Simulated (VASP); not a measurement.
A run of VASP 6.6.1 is set up as follows.

The input POSCAR:

```
CaB6
1.0
    4.1477324288      0.0000000000      0.0000000000
    0.0000000000      4.1477324288      0.0000000000
    0.0000000000      0.0000000000      4.1477324288
Ca B
1 6
Direct
    0.5000000000      0.5000000000      0.5000000000
    0.0000000000      0.0000000000      0.2982058713
    0.0000000000      0.0000000000      0.7017941287
    0.2982058713      0.0000000000      0.0000000000
    0.7017941287      0.0000000000      0.0000000000
    0.0000000000      0.2982058713      0.0000000000
    0.0000000000      0.7017941287      0.0000000000
```

INCAR.step1

```
SYSTEM = CaB6
PREC     = Accurate       ! precision mode
ENCUT    = 600            ! plane-wave cutoff, eV
ISMEAR   = 0              ! smearing method
SIGMA    = 0.01           ! smearing width, eV
LREAL    = .FALSE.        ! projectors in reciprocal space
LASPH    = .TRUE.         ! aspherical terms in the spheres
NELM     = 100            ! most SCF steps
GGA      = PE             ! functional
ALGO     = Normal         ! electronic algorithm
EDIFF    = 1E-4           ! SCF threshold, eV
LWAVE    = .TRUE.         ! write WAVECAR
LCHARG   = .FALSE.        ! write CHGCAR
```

File INCAR.step2:

```
SYSTEM = CaB6
PREC     = Accurate       ! precision mode
ENCUT    = 600            ! plane-wave cutoff, eV
EDIFF    = 1E-7           ! SCF threshold, eV
ISMEAR   = 0              ! smearing method
SIGMA    = 0.01           ! smearing width, eV
LREAL    = .FALSE.        ! projectors in reciprocal space
LASPH    = .TRUE.         ! aspherical terms in the spheres
NELM     = 100            ! most SCF steps
ALGO     = Normal         ! electronic algorithm
ISIF     = 3              ! what is computed and relaxed
LWAVE    = .FALSE.        ! write WAVECAR
LCHARG   = .FALSE.        ! write CHGCAR
METAGGA  = R2SCAN         ! meta-GGA
LMIXTAU  = .TRUE.       
IBRION   = 2              ! ionic algorithm
NSW      = 70             ! ionic steps
EDIFFG   = -0.005         ! ionic threshold
ISTART   = 1
```

Contents of KPOINTS:

```
regular mesh
0
G
  8 8 8
  0 0 0
```

Potentials or basis: VASP PAW PBE potentials, release 64 (Ca_sv, B).

Launch:

```sh
$ cat potpaw_PBE.64/Ca_sv/POTCAR potpaw_PBE.64/B/POTCAR > POTCAR
$ cp INCAR.step1 INCAR
$ mpirun -np 1 vasp_std > vasp.out
$ cp INCAR.step2 INCAR
$ mpirun -np 1 vasp_std > vasp.out
```

(1) What does it give for the space group after relaxing (to 0.1 Å)?

(2) Estimate the band gap on the k mesh.

(3) Predict the relaxed cell.

## Answers

(1) Pm-3m (No. 221).

(2) 0.07 eV.

(3) a = 4.139 Å, b = 4.139 Å, c = 4.139 Å, α = 90.00°, β = 90.00°, γ = 90.00°.

Timing: the r2SCAN cell relaxation behind this (7 atoms in its input) took 11 min (wall time) on one MPI rank of Intel Xeon 6975P-C (Granite Rapids). The host was shared with other jobs, which can slow a run.
